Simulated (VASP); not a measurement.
Write the native input for VASP 6.6.1 that does the following.

```
Task                   : single point
Functional             : PBE
Potentials or basis    : VASP PAW PBE potentials, release 64 (Al, Ru_pv, N)
Cutoff                 : 520 eV
k mesh                 : 12 × 12 × 8
Occupations            : gaussian, width 0.1 eV
Spin                   : collinear spin, ferromagnetic start
Starting moments       : [0.0, 0.33, 0.0] μB
Dipole correction      : no
Further INCAR settings : ALGO = Normal; EDIFF = 1e-07; NBANDS = 22
```

The structure of AlRuN lies in POSCAR:

```
AlRuN
1.0
    3.1234774182      0.0000000000      0.0000000000
   -1.5617387091      2.7050107923      0.0000000000
    0.0000000000      0.0000000000      4.3099995428
Al Ru N
1 1 1
Direct
    0.3333333333      0.6666666667      0.3182225770
    0.6666666667      0.3333333333      0.7578047761
    0.6666666667      0.3333333333      0.2411318170
```

The cell was generated, and may not be a known phase.

The input as run:

INCAR

```
PREC = Accurate
ENCUT = 520
EDIFF = 1E-7
ISMEAR = 0
SIGMA = 0.1
LREAL = False
LASPH = True
NELM = 150
ALGO = Normal
ISIF = 2
LWAVE = False
LCHARG = False
ISPIN = 2
MAGMOM = 0 0.33 0
LORBIT = 11
LMAXMIX = 4
GGA = PE
NBANDS = 22
```

KPOINTS

```
regular mesh
0
Gamma
  12 12 8
```

Potentials or basis: VASP PAW PBE potentials, release 64 (Al, Ru_pv, N).

Command:

```sh
$ cat potpaw_PBE.64/Al/POTCAR potpaw_PBE.64/Ru_pv/POTCAR potpaw_PBE.64/N/POTCAR > POTCAR
$ mpirun -np 1 vasp_std > vasp.out
```

Results of the run:

```
Pressure                                              : -0.1 GPa
Largest force                                         : 0.014 eV/Å
Net moment                                            : 0.10 μB per cell
Site moments                                          : Al -0.00; Ru +0.09; N +0.01 μB
Valence electrons inside the program's atomic spheres : Al 0.84; Ru 12.51; N 3.85
```

Caveat: an empty level that is flat over the whole mesh can mark a ghost state of the potentials, or a narrow d or f band.

It took 3.9 min on 1 thread of Intel Xeon 8259CL, on a shared host, peak memory 0.29 GiB.
